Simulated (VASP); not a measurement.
# Y2F3 (P1) in VASP: single point with PBE

Aim: the single point of Y2F3 with PBE.

All numbers are computed with VASP 6.6.1; they aren't measurements. Logs are shortened: lines on timing, memory, paths and dates and some standing lists are left out, and cuts for length are marked.

## Step 1: The cell of the first run

The typed cell holds 10 atoms: a = 5.502 Å, b = 5.508 Å, c = 5.514 Å, α = 89.48°, β = 90.53°, γ = 90.57°.

## Step 2: Single point, PBE

File INCAR:

```
SYSTEM = Y2F3
PREC = Accurate
ENCUT = 600
EDIFF = 1E-6
ISMEAR = 0
SIGMA = 0.2
LREAL = .FALSE.
LASPH = .TRUE.
NELM = 120
ALGO = Normal
ISIF = 2
LWAVE = .FALSE.
LCHARG = .FALSE.
GGA = PE
NBANDS = 54
GGA_COMPAT = .FALSE.
```

File KPOINTS:

```
regular mesh
0
G
  4 4 4
  0 0 0
```

File POSCAR:

```
Y2F3
1.0
    5.5021779421     -0.0271104438     -0.0250859307
   -0.0276095836      5.5077879753      0.0246324931
   -0.0260698241      0.0250114227      5.5138930009
Y F
4 6
Direct
    0.7375936036      0.7499942997      0.7497966552
    0.7702597294      0.2292164537      0.2285608208
    0.2504898211      0.2631900990      0.7487556377
    0.2515222291      0.7480961256      0.2642920934
    0.9846423226      0.4957543327      0.4963482903
    0.5043465246      0.4961004726      1.0133696118
    1.0062027902      0.5143226430      0.9947728216
    0.5047827762      0.0144743671      0.4964627642
    0.4846067085     -0.0060018395     -0.0055888993
    0.0055534948     -0.0051469541      0.5132302043
```

Potentials or basis: VASP PAW PBE potentials, release 64 (Y_sv, F).

Run with:

```sh
cat potpaw_PBE.64/Y_sv/POTCAR potpaw_PBE.64/F/POTCAR > POTCAR
mpirun -np 1 vasp_std > vasp.out
```

OUTCAR:

```text
SYSTEM = Y2F3
   PREC = Accurate
   ENCUT = 600
   EDIFF = 1E-6
   ISMEAR = 0
   LREAL = .FALSE.
   LASPH = .TRUE.
   NELM = 120
   ISIF = 2
   GGA = PE

 ion  position               nearest neighbor table
   1  0.738  0.750  0.750-  10 2.38   7 2.38   9 2.38   6 2.38   8 2.38   5 2.42   2 3.75   4 3.77
                             3 3.77   2 3.89   2 3.89   3 3.91   4 3.91   3 3.91   4 3.92   3 3.97
   2  0.770  0.229  0.229-   6 2.39   8 2.39   5 2.39  10 2.40   7 2.40   9 2.40   1 3.75   3 3.76
                             4 3.77   4 3.88   4 3.88   3 3.88   1 3.89   3 3.89   1 3.89   4 4.07
   3  0.250  0.263  0.749-  10 2.38   9 2.38   7 2.38   5 2.38   6 2.38   8 2.42   2 3.76   4 3.76
                             1 3.77   2 3.88   2 3.89   1 3.91   4 3.91   1 3.91   4 3.92   1 3.97
   4  0.252  0.748  0.264-   7 2.38   9 2.38  10 2.38   5 2.38   8 2.39   6 2.43   3 3.76   1 3.77
                             2 3.77   2 3.88   2 3.88   1 3.91   3 3.91   1 3.92   3 3.92   1 3.99
   5  0.985  0.496  0.496-   3 2.38   4 2.38   2 2.39   1 2.42
   6  0.504  0.496  0.013-   1 2.38   3 2.38   2 2.39   4 2.43
   7  0.006  0.514  0.995-   4 2.38   1 2.38   3 2.38   2 2.40
   8  0.505  0.014  0.496-   1 2.38   2 2.39   4 2.39   3 2.42
   9  0.485  0.994  0.994-   4 2.38   3 2.38   1 2.38   2 2.40
  10  0.006  0.995  0.513-   3 2.38   1 2.38   4 2.38   2 2.40

  LATTYP: Found a triclinic cell.
 ALAT       =     7.7533713686
 B/A-ratio  =     0.7096657255
 C/A-ratio  =     1.0006490013
 COS(alpha) =     0.0004546673
 COS(beta)  =     0.5012059286
 COS(gamma) =     0.7030452188

  Lattice vectors:

 A1 = (  -5.4761081180,   0.0020990211,  -5.4888070702)
 A2 = (  -5.5021779421,   0.0271104438,   0.0250859307)
 A3 = (  -0.0015397595,   5.4827765526,  -5.4892605078)

Analysis of symmetry for initial positions (statically):
=====================================================================
 Subroutine PRICEL returns:
 Original cell was already a primitive cell.

 Routine SETGRP: Setting up the symmetry group for a
 triclinic supercell.

 Subroutine GETGRP returns: Found  1 space group operations
 (whereof  1 operations were pure point group operations)
 out of a pool of  2 trial point group operations.

The static configuration has the point symmetry C_1 .

Analysis of symmetry for dynamics (positions and initial velocities):
=====================================================================
 Subroutine PRICEL returns:
[... 134 lines left out ...]
   TEBEG  =    0.0;   TEEND  =   0.0 temperature during run
   PSTRESS=    0.0 pullay stress
   NELECT =      86.0000    total number of electrons
   NUPDOWN=      -1.0000    fix difference up-down
   EMIN   =  10.00;   EMAX   =-10.00  energy-range for DOS
   EFERMI =   0.00;   METHOD = LEGACY
   ISMEAR =     0;   SIGMA  =   0.20  broadening in eV -4-tet -1-fermi 0-gaus
   EFERMI_NEDOS =   21; number of points for ismear=-14 and -15
   IALGO  =     38    algorithm
   IMIX   =      4    mixing-type and parameters
     AMIX     =   0.40;   BMIX     =  1.00
     AMIX_MAG =   1.60;   BMIX_MAG =  1.00
  volume/ion in A,a.u.               =      16.71       112.76
  Fermi-wavevector in a.u.,A,eV,Ry     =   1.311980  2.479283 23.419590  1.721291
  Thomas-Fermi vector in A             =   2.442404
   LORBIT       =      0    0 simple, 1 ext, 2 COOP (PROOUT), +10 PAW based schemes
   GGA     = PE    functional components
   LHFCALC =     F    Hartree Fock is set to
   AEXX    =    0.0000 exact exchange contribution
   IVDW    =     0    specifies the selected vdW correction
   LEPSILON=     F    determine dielectric tensor
   LRPA    =     F    only Hartree local field effects (RPA)
 non-spin polarized calculation
 Gauss-broadening in eV      SIGMA  =   0.20
  energy-cutoff  :      600.00
  volume of cell :      167.09
 maximum number of plane-waves:      5596
 NGX is ok and might be reduce to    48

 number of electron      85.9999993 magnetization

 Free energy of the ion-electron system (eV)
  ---------------------------------------------------
  ext. energy  EPLUGINS =         0.00000000
  ---------------------------------------------------
  free energy    TOTEN  =       -67.07774167 eV

  energy without entropy =      -66.96209847  energy(sigma->0) =      -67.01992007

 E-fermi :   5.2232     XC(G=0):  -9.9596

 val. band max:        5.2075031472   @ k =   0.2500   0.2500   0.2500
 cond. band min:       5.2618577841   @ k =   0.0000   0.5000   0.5000
 fundamental gap:      0.0543546369
 Fermi energy:         5.2232285961

 k-point     1 :       0.0000    0.0000    0.0000
  band No.  band energies     occupation
      1     -39.2323      2.00000
      2     -39.1862      2.00000
      3     -39.1823      2.00000
      4     -39.1815      2.00000
      5     -22.7019      2.00000
      6     -22.6961      2.00000
[... 1357 lines left out ...]
     53       7.5025      0.00000
     54       8.0722      0.00000

 [... further k-points ...]

------------------------ aborting loop because EDIFF is reached ----------------------------------------

  FORCE on cell =-STRESS in cart. coord.  units (eV):
  Direction    XX          YY          ZZ          XY          YZ          ZX
  --------------------------------------------------------------------------------------
  -------------------------------------------------------------------------------------
  Total       -0.1923400     -0.1980776     -0.1887282      0.0053799     -0.0213428      0.0070367
  in kB       -1.8443311     -1.8993483     -1.8096978      0.0515875     -0.2046543      0.0674744
  external PRESSURE =      -1.8511257 kB  Pullay stress =       0.0000000 kB

 VOLUME and BASIS-vectors are now :
 -----------------------------------------------------------------------------
  energy-cutoff  :      600.00
  volume of cell :      167.09
      direct lattice vectors                 reciprocal lattice vectors
     5.502177942 -0.027110444 -0.025085931     0.181754582  0.000907279  0.000855225
    -0.027609584  5.507787975  0.024632493     0.000890896  0.181569223 -0.000819399
    -0.026069824  0.025011423  5.513893001     0.000822928 -0.000807006  0.181367618

 POSITION                                       TOTAL-FORCE (eV/Angst)
 -----------------------------------------------------------------------------------
      4.01812      4.12957      4.13427        -0.001743      0.000708     -0.003657
      4.22582      1.24731      1.24658        -0.005945      0.006356      0.008420
      1.35145      1.46153      4.12876         0.005931     -0.001620     -0.002448
      1.35638      4.12015      1.46940         0.007628     -0.002505     -0.006585
      5.39105      2.71623      2.72432        -0.013967      0.004136      0.003069
      2.76096      2.71908      0.07329        -0.003066      0.001923      0.011307
     -0.00600      2.85749      5.49758         0.005543      0.002389     -0.010452
      2.76406      0.07845      2.72514        -0.008651      0.009846      0.003108
      2.61302      5.48646      5.49540         0.001295     -0.006783     -0.007579
     -0.01029      5.49213      2.85426         0.012975     -0.014451      0.004818
 -----------------------------------------------------------------------------------
    total drift:                                0.000066     -0.000093     -0.000005

  FREE ENERGIE OF THE ION-ELECTRON SYSTEM (eV)
  ---------------------------------------------------
  free  energy   TOTEN  =       -67.0777416697 eV

  energy  without entropy=      -66.9620984735  energy(sigma->0) =      -67.01992007
```

Run time: 14 min. Hardware: 1 thread of Oxide Virtual Turin-like, shared host; peak memory 0.48 GiB.

What came out:

```
Free energy            : -67.0777 eV
Pressure               : -0.2 GPa
Largest force          : 0.020 eV/Å
Band gap on the k mesh : zero (bands 43 and 44 overlap by 1.04 eV)
```

Forces on the atoms (eV/Å):
```
Y   -0.002  0.001 -0.004
Y   -0.006  0.006  0.008
Y    0.006 -0.002 -0.002
Y    0.008 -0.003 -0.007
F   -0.014  0.004  0.003
F   -0.003  0.002  0.011
F    0.006  0.002 -0.010
F   -0.009  0.010  0.003
F    0.001 -0.007 -0.008
F    0.013 -0.014  0.005
```

Levels at points of the mesh, in eV from the Fermi level:
```
           k point  band 40  band 41  band 42  band 43  band 44  band 45  band 46  band 47
(0.00, 0.00, 0.00)    -7.69    -2.95    -0.58    -0.58    -0.48     0.66     1.24     1.46
(0.50, 0.00, 0.00)    -7.74    -1.49    -1.42    -0.15    -0.04     0.69     0.87     1.59
(0.00, 0.50, 0.00)    -7.73    -1.49    -1.42    -0.16    -0.04     0.69     0.88     1.59
(0.50, 0.50, 0.00)    -7.83    -1.07    -0.94     0.04     0.16     0.66     0.71     1.22
(0.00, 0.00, 0.50)    -7.73    -1.50    -1.42    -0.18    -0.05     0.69     0.89     1.58
(0.50, 0.00, 0.50)    -7.82    -1.07    -0.95     0.04     0.15     0.66     0.71     1.22
(0.00, 0.50, 0.50)    -7.81    -1.07    -0.95     0.04     0.15     0.65     0.70     1.22
(0.50, 0.50, 0.50)    -8.15    -1.56     0.38     0.56     0.57     0.92     1.41     1.42
```

The gap in the log of VASP goes by the Fermi energy; the results here count the filled bands.